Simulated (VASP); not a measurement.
## Sn4CO5: single point with PBE+D3(BJ)

The system is Sn4CO5, a slab with vacuum.

```
O Sn C
1.0
     3.83637    0.00000    0.00000
     0.00000    6.11394    0.00000
     0.00000    0.00000   23.27166
O Sn C
5 4 1
Direct
  0.00000 0.39373 0.17188
  0.50000 0.59060 0.23606
  0.00000 0.78914 0.29993
  0.50000 0.99148 0.36188
  0.00000 0.24148 0.49509
  0.50000 0.24626 0.20311
  0.00000 0.73807 0.20484
  0.50000 0.64848 0.33411
  0.00000 0.11897 0.33080
  0.00000 0.24148 0.54451
```

```json
{
  "Program": "VASP 6.6.1",
  "Task": "single point",
  "Functional": "PBE",
  "Dispersion": "D3(BJ)",
  "Potentials or basis": "VASP PAW PBE potentials, release 64 (O, Sn_d, C)",
  "Cutoff": "520 eV",
  "k mesh": "7 × 5 × 1",
  "Occupations": "gaussian, width 0.1 eV",
  "Spin": "no spin polarisation"
}
```

- Largest force: 1.264 eV/Å
- Band gap on the k mesh: 0.91 eV (least direct gap 0.96 eV)
- Dispersion energy per atom: -0.129 eV

Forces in eV/Å, atoms in the order of the input:
```
O    0.000 -0.331  0.308
O    0.000 -0.245  0.383
O    0.000 -0.017  0.003
O    0.000 -0.012  0.037
O    0.000  0.008  0.693
Sn   0.000  1.260 -0.110
Sn   0.000 -0.680 -0.633
Sn   0.000 -0.077  0.051
Sn   0.000  0.100  0.014
C    0.000 -0.006 -0.744
```

Levels at points of the mesh, in eV from the valence-band top:
| k point | band 42 | band 43 | band 44 | band 45 | band 46 | band 47 | band 48 | band 49 |
| --- | --- | --- | --- | --- | --- | --- | --- | --- |
| (0.00, 0.00, 0.00) | -2.23 | -2.22 | -0.72 | 0.00 | 0.96 | 1.99 | 2.13 | 2.57 |

Run time: 17 min on 1 thread of Oxide Virtual Turin-like Processor, on a shared host, peak memory 0.7 GiB.

Caveat: spin-orbit coupling is left out, which moves the levels of the heavy elements.
